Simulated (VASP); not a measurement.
# ScAsSe4 (I-4) in VASP: single point with PBE

Aim: the single point of ScAsSe4 with PBE.

Program: VASP 6.6.1. These are calculated values, not measurements. Logs are shortened: lines on timing, memory, paths and dates and some standing lists are left out, and cuts for length are marked.

### 1 The cell of the first run

It takes space group I-4 (No. 82, tetragonal). Conventional cell: a = 6.102 Å, b = 6.102 Å, c = 9.463 Å, α = 90.00°, β = 90.00°, γ = 90.00°. Sc (site symmetry -4) has 4 Se at 2.63 Å within 3.5 Å. Within 3.1 Å of As (site symmetry -4) lie 4 Se at 2.37 Å. Within 3.1 Å of Se (site symmetry 1) lie 1 As at 2.37 Å and 1 Sc at 2.63 Å.

### 2 Single point, PBE

Contents of INCAR:

```
SYSTEM = ScAsSe4
PREC     = Accurate       ! precision mode
ENCUT    = 500            ! plane-wave cutoff, eV
EDIFF    = 1E-6           ! SCF threshold, eV
ISMEAR   = 0              ! smearing method
SIGMA    = 0.15           ! smearing width, eV
LREAL    = .FALSE.        ! projectors in reciprocal space
LASPH    = .TRUE.         ! aspherical terms in the spheres
NELM     = 120            ! most SCF steps
ALGO     = Normal         ! electronic algorithm
ISIF     = 2              ! what is computed and relaxed
LWAVE    = .FALSE.        ! write WAVECAR
LCHARG   = .FALSE.        ! write CHGCAR
GGA      = PE             ! functional
NBANDS   = 29             ! bands
GGA_COMPAT= .FALSE.
```

Contents of KPOINTS:

```
regular mesh
0
G
  3 3 3
  0 0 0
```

Contents of POSCAR:

```
ScAsSe4
1.0
   -3.0511403834      3.0511403834      4.7315319141
    3.0511403834     -3.0511403834      4.7315319141
    3.0511403834      3.0511403834     -4.7315319141
Sc As Se
1 1 4
Direct
    0.2500000000      0.7500000000      0.5000000000
    0.0000000000      0.0000000000      0.0000000000
    0.6624108529      0.6074679019      0.5456410197
    0.0618268822      0.1167698333      0.4543589803
    0.3925320981      0.9381731178      0.0549429510
    0.8832301667      0.3375891471      0.9450570490
```

Potentials or basis: VASP PAW PBE potentials, release 64 (Sc_sv, As, Se).

Command:

```console
$ cat potpaw_PBE.64/Sc_sv/POTCAR potpaw_PBE.64/As/POTCAR potpaw_PBE.64/Se/POTCAR > POTCAR
$ mpirun -np 1 vasp_std > vasp.out
```

OUTCAR:

```text
SYSTEM = ScAsSe4
   PREC = Accurate
   ENCUT = 500
   EDIFF = 1E-6
   ISMEAR = 0
   LREAL = .FALSE.
   LASPH = .TRUE.
   NELM = 120
   ISIF = 2
   GGA = PE

 ion  position               nearest neighbor table
   1  0.250  0.750  0.500-   5 2.63   3 2.63   6 2.63   4 2.63
   2  0.000  0.000  0.000-   4 2.37   3 2.37   5 2.37   6 2.37
   3  0.662  0.607  0.546-   2 2.37   1 2.63
   4  0.062  0.117  0.454-   2 2.37   1 2.63
   5  0.393  0.938  0.055-   2 2.37   1 2.63
   6  0.883  0.338  0.945-   2 2.37   1 2.63

  LATTYP: Found a body centered tetragonal cell.
 ALAT       =     6.1022807668
 C/A-ratio  =     1.5507421225

  Lattice vectors:

 A1 = (  -3.0511403834,   3.0511403834,   4.7315319141)
 A2 = (   3.0511403834,  -3.0511403834,   4.7315319141)
 A3 = (   3.0511403834,   3.0511403834,  -4.7315319141)

Analysis of symmetry for initial positions (statically):
=====================================================================
 Subroutine PRICEL returns:
 Original cell was already a primitive cell.

 Routine SETGRP: Setting up the symmetry group for a
 body centered tetragonal supercell.

 Subroutine GETGRP returns: Found  4 space group operations
 (whereof  4 operations were pure point group operations)
 out of a pool of 16 trial point group operations.

The static configuration has the point symmetry S_4 .

Analysis of symmetry for dynamics (positions and initial velocities):
=====================================================================
 Subroutine PRICEL returns:
 Original cell was already a primitive cell.

 Routine SETGRP: Setting up the symmetry group for a
 body centered tetragonal supercell.

 Subroutine GETGRP returns: Found  4 space group operations
 (whereof  4 operations were pure point group operations)
 out of a pool of 16 trial point group operations.

The dynamic configuration has the point symmetry S_4 .

 Subroutine INISYM returns: Found  4 space group operations
 (whereof  4 operations are pure point group operations),
 and found     1 'primitive' translations

----------------------------------------------------------------------------------------

                                     Primitive cell

  volume of cell :     176.1920

  direct lattice vectors                    reciprocal lattice vectors
    -3.051140383  3.051140383  4.731531914     0.000000000  0.163873155  0.105674020
     3.051140383 -3.051140383  4.731531914     0.163873155  0.000000000  0.105674020
     3.051140383  3.051140383 -4.731531914     0.163873155  0.163873155  0.000000000

  length of vectors
     6.403616910  6.403616910  6.403616910     0.194990793  0.194990793  0.231751638

  position of ions in fractional coordinates (direct lattice)
     0.250000000  0.750000000  0.500000000
     0.000000000  0.000000000  0.000000000
     0.662410853  0.607467902  0.545641020
     0.061826882  0.116769833  0.454358980
     0.392532098  0.938173118  0.054942951
     0.883230167  0.337589147  0.945057049

  ion indices of the primitive-cell ions
   primitive index   ion index
                 1           1
                 2           2
                 3           3
                 4           4
                 5           5
                 6           6

----------------------------------------------------------------------------------------

 KPOINTS: regular mesh

Automatic generation of k-mesh.
 Grid dimensions read from file:
 generate k-points for:    3    3    3

 Generating k-lattice:

  Cartesian coordinates                     Fractional coordinates (reciprocal lattice)
     0.000000000  0.054624385  0.035224673     0.333333333  0.000000000  0.000000000
     0.054624385  0.000000000  0.035224673     0.000000000  0.333333333  0.000000000
     0.054624385  0.054624385  0.000000000     0.000000000  0.000000000  0.333333333

  Length of vectors
     0.064996931  0.064996931  0.077250546

  Shift w.r.t. Gamma in fractional coordinates (k-lattice)
     0.000000000  0.000000000  0.000000000

 Subroutine IBZKPT returns following result:
 ===========================================

 Found      6 irreducible k-points:

 Following reciprocal coordinates:
            Coordinates               Weight
  0.000000  0.000000  0.000000      1.000000
  0.333333 -0.000000  0.000000      8.000000
  0.333333  0.333333  0.000000      8.000000
 -0.333333  0.333333  0.000000      4.000000
 -0.333333  0.333333  0.333333      4.000000
 -0.333333 -0.333333  0.333333      2.000000
   k-points           NKPTS =      6   k-points in BZ     NKDIM =      6   number of bands    NBANDS=     29
   number of dos      NEDOS =    301   number of ions     NIONS =      6
   total plane-waves  NPLWV = 110592
   dimension x,y,z NGX =    48 NGY =   48 NGZ =   48
   dimension x,y,z NGXF=    96 NGYF=   96 NGZF=   96
   ions per type =               1   1   4
   NGX,Y,Z   is equivalent  to a cutoff of  12.46, 12.46, 12.46 a.u.
   NGXF,Y,Z  is equivalent  to a cutoff of  24.92, 24.92, 24.92 a.u.
 SYSTEM =  ScAsSe4
   PREC   = accura    normal or accurate (medium, high low for compatibility)
   ISTART =      0    job   : 0-new  1-cont  2-samecut
   ICHARG =      2    charge: 1-file 2-atom 10-const
   ISPIN  =      1    spin polarized calculation?
   LNONCOLLINEAR =      F non collinear calculations
   LSORBIT =      F    spin-orbit coupling
   LASPH  =      T    aspherical Exc in radial PAW
   ENCUT  =  500.0 eV  36.75 Ry    6.06 a.u.  11.68 11.68 11.68*2*pi/ulx,y,z
   NELM   =    120;   NELMIN=  2; NELMDL= -5     # of ELM steps
   EDIFF  = 0.1E-05   stopping-criterion for ELM
   LREAL  =      F    real-space projection
   EDIFFG = 0.1E-04   stopping-criterion for IOM
   NSW    =      0    number of steps for IOM
   IBRION =     -1    ionic relax: 0-MD 1-quasi-New 2-CG
   NFREE  =      0    steps in history (QN), initial steepest desc. (CG)
   ISIF   =      2    stress and relaxation
   ISYM   =      2    0-nonsym 1-usesym 2-fastsym
   POTIM  = 0.5000    time-step for ionic-motion
   TEBEG  =    0.0;   TEEND  =   0.0 temperature during run
   PSTRESS=    0.0 pullay stress
   NELECT =      40.0000    total number of electrons
   NUPDOWN=      -1.0000    fix difference up-down
   EMIN   =  10.00;   EMAX   =-10.00  energy-range for DOS
   EFERMI =   0.00;   METHOD = LEGACY
   ISMEAR =     0;   SIGMA  =   0.15  broadening in eV -4-tet -1-fermi 0-gaus
   EFERMI_NEDOS =   21; number of points for ismear=-14 and -15
   IALGO  =     38    algorithm
   IMIX   =      4    mixing-type and parameters
     AMIX     =   0.40;   BMIX     =  1.00
     AMIX_MAG =   1.60;   BMIX_MAG =  1.00
  volume/ion in A,a.u.               =      29.37       198.17
  Fermi-wavevector in a.u.,A,eV,Ry     =   0.998695  1.887259 13.570332  0.997391
  Thomas-Fermi vector in A             =   2.130935
   LORBIT       =      0    0 simple, 1 ext, 2 COOP (PROOUT), +10 PAW based schemes
   GGA     = PE    functional components
   LHFCALC =     F    Hartree Fock is set to
   AEXX    =    0.0000 exact exchange contribution
   IVDW    =     0    specifies the selected vdW correction
   LEPSILON=     F    determine dielectric tensor
   LRPA    =     F    only Hartree local field effects (RPA)
 non-spin polarized calculation
 Gauss-broadening in eV      SIGMA  =   0.15
  energy-cutoff  :      500.00
  volume of cell :      176.19
 maximum number of plane-waves:      4521
 NGX is ok and might be reduce to    48
   NGX = 23   NGY = 23   NGZ = 23

 number of electron      40.0000003 magnetization

 Free energy of the ion-electron system (eV)
  ---------------------------------------------------
  ext. energy  EPLUGINS =         0.00000000
  ---------------------------------------------------
  free energy    TOTEN  =       -28.04397873 eV

  energy without entropy =      -28.04397735  energy(sigma->0) =      -28.04397804

 E-fermi :   1.7876     XC(G=0):  -8.4456

 val. band max:        1.3311866210   @ k =   0.0000   0.0000   0.0000
 cond. band min:       2.2578347559   @ k =  -0.3333   0.3333   0.3333
 fundamental gap:      0.9266481350
 Fermi energy:         1.7875771042

 k-point     1 :       0.0000    0.0000    0.0000
  band No.  band energies     occupation
      1     -48.0023      2.00000
      2     -26.6909      2.00000
      3     -26.5955      2.00000
      4     -26.5955      2.00000
      5     -12.7578      2.00000
      6     -10.3884      2.00000
[... 21 lines left out ...]
     28       5.8785      0.00000
     29       5.8785      0.00000

 k-point     2 :       0.3333   -0.0000    0.0000
  band No.  band energies     occupation
      1     -48.0022      2.00000
      2     -26.6910      2.00000
      3     -26.5957      2.00000
      4     -26.5955      2.00000
      5     -12.6132      2.00000
      6     -10.6120      2.00000
[... 21 lines left out ...]
     28       5.6351      0.00000
     29       6.0274      0.00000

 k-point     3 :       0.3333    0.3333    0.0000
  band No.  band energies     occupation
      1     -48.0022      2.00000
      2     -26.6910      2.00000
      3     -26.5957      2.00000
      4     -26.5957      2.00000
      5     -12.5102      2.00000
      6     -10.6957      2.00000
[... 21 lines left out ...]
     28       5.6361      0.00000
     29       6.2169      0.00000

 k-point     4 :      -0.3333    0.3333    0.0000
  band No.  band energies     occupation
      1     -48.0022      2.00000
      2     -26.6910      2.00000
      3     -26.5957      2.00000
      4     -26.5956      2.00000
      5     -12.5705      2.00000
      6     -10.6418      2.00000
[... 21 lines left out ...]
     28       5.8031      0.00000
     29       6.1273      0.00000

 k-point     5 :      -0.3333    0.3333    0.3333
  band No.  band energies     occupation
      1     -48.0022      2.00000
      2     -26.6911      2.00000
      3     -26.5957      2.00000
      4     -26.5956      2.00000
      5     -12.4945      2.00000
      6     -10.7286      2.00000
[... 21 lines left out ...]
     28       5.7262      0.00000
     29       6.0328      0.00000

 k-point     6 :      -0.3333   -0.3333    0.3333
  band No.  band energies     occupation
      1     -48.0022      2.00000
      2     -26.6911      2.00000
      3     -26.5956      2.00000
      4     -26.5956      2.00000
      5     -12.5505      2.00000
      6     -10.6523      2.00000
[... 21 lines left out ...]
     28       5.9566      0.00000
     29       5.9566      0.00000

------------------------ aborting loop because EDIFF is reached ----------------------------------------

  FORCE on cell =-STRESS in cart. coord.  units (eV):
  Direction    XX          YY          ZZ          XY          YZ          ZX
  --------------------------------------------------------------------------------------
  -------------------------------------------------------------------------------------
  Total        0.8590731      0.8590731      0.2801693      0.0000011     -0.0000000      0.0000000
  in kB        7.8118621      7.8118621      2.5476810      0.0000101     -0.0000000      0.0000000
  external PRESSURE =       6.0571350 kB  Pullay stress =       0.0000000 kB

 VOLUME and BASIS-vectors are now :
 -----------------------------------------------------------------------------
  energy-cutoff  :      500.00
  volume of cell :      176.19
      direct lattice vectors                 reciprocal lattice vectors
    -3.051140383  3.051140383  4.731531914     0.000000000  0.163873155  0.105674020
     3.051140383 -3.051140383  4.731531914     0.163873155  0.000000000  0.105674020
     3.051140383  3.051140383 -4.731531914     0.163873155  0.163873155  0.000000000

 POSITION                                       TOTAL-FORCE (eV/Angst)
 -----------------------------------------------------------------------------------
      3.05114      0.00000      2.36577        -0.000000      0.000000     -0.000000
      0.00000      0.00000      0.00000        -0.000000      0.000000     -0.000000
      1.49719      1.83247      3.42675        -0.055156     -0.053863     -0.039416
      1.55395      1.21867     -1.30478         0.055156      0.053863     -0.039416
      1.83247     -1.49719      6.03631        -0.053863      0.055156      0.039416
      1.21867      4.54833      1.30478         0.053863     -0.055156      0.039416
 -----------------------------------------------------------------------------------
    total drift:                                0.000001      0.000002      0.000002

  FREE ENERGIE OF THE ION-ELECTRON SYSTEM (eV)
  ---------------------------------------------------
  free  energy   TOTEN  =       -28.0439787274 eV

  energy  without entropy=      -28.0439773503  energy(sigma->0) =      -28.04397804
```

It took 49 s on 1 thread of Intel Xeon 8481C, shared host; peak memory 0.32 GiB.

Results:

```yaml
Free_energy: -28.0440 eV
Pressure: 0.6 GPa
Largest_force: 0.087 eV/Å
Band_gap_on_the_k_mesh: 0.93 eV (least direct gap 0.99 eV)
```

Forces on the atoms (eV/Å):
```
Sc   0.000  0.000  0.000
As   0.000  0.000  0.000
Se  -0.055 -0.054 -0.039
Se   0.055  0.054 -0.039
Se  -0.054  0.055  0.039
Se   0.054 -0.055  0.039
```

Levels at points of the mesh, in eV from the valence-band top:
```csv
k point,band 16,band 17,band 18,band 19,band 20,band 21,band 22,band 23,band 24,band 25
"(0.00, 0.00, 0.00)",-0.94,-0.94,-0.41,-0.41,0.00,1.95,2.17,2.75,2.97,3.21
```

A k mesh can miss the band edges.
